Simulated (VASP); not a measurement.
Set up this calculation in VASP 6.6.1, as the native input.

```
Task                   : single point
Functional             : PBE
Potentials or basis    : VASP PAW PBE potentials, release 64 (Al, Cu)
Cutoff                 : 600 eV
k mesh                 : 12 × 12 × 12
Occupations            : gaussian, width 0.15 eV
Spin                   : no spin polarisation
Dipole correction      : no
Further INCAR settings : ALGO = Normal; EDIFF = 1e-06; NBANDS = 26
```

The structure of Al2Cu lies in POSCAR:

```
Al2Cu
1.0
   -3.1169745482      3.1169745482      2.4416174502
    3.1169745482     -3.1169745482      2.4416174502
    3.1169745482      3.1169745482     -2.4416174502
Al Cu
4 2
Direct
    0.1587211842      0.6587211842      0.8174423684
    0.6587211842      0.8412788158      0.5000000000
    0.8412788158      0.3412788158      0.1825576316
    0.3412788158      0.1587211842      0.5000000000
    0.7500000000      0.7500000000      0.0000000000
    0.2500000000      0.2500000000      0.0000000000
```

These files were run (other wordings do the same):

INCAR

```
ALGO = Normal ; EDIFF = 1E-6
ENCUT = 600 ; GGA = PE
GGA_COMPAT = False ; ISIF = 2
ISMEAR = 0 ; LASPH = True
LCHARG = True ; LELF = True
LREAL = False ; LVHAR = True
LWAVE = False ; NBANDS = 26
NELM = 120 ; PREC = Accurate
SIGMA = 0.15
```

KPOINTS

```
k-points
0
Gamma
  12 12 12
```

Potentials or basis: VASP PAW PBE potentials, release 64 (Al, Cu).

The run is started by

```console
$ cat potpaw_PBE.64/Al/POTCAR potpaw_PBE.64/Cu/POTCAR > POTCAR
$ mpirun -np 1 vasp_std > vasp.out
```

It gave:

```json
{
 "Pressure": "-4.9 GPa",
 "Largest force": "0.047 eV/Å",
 "Band gap on the k mesh": "zero (bands 17 and 18 overlap by 4.26 eV)"
}
```

Caveat: the cell stands under tension.

Wall time 11 min on 1 thread of Oxide Virtual Turin-like Processor, with other jobs on the host, peak memory 0.5 GiB.
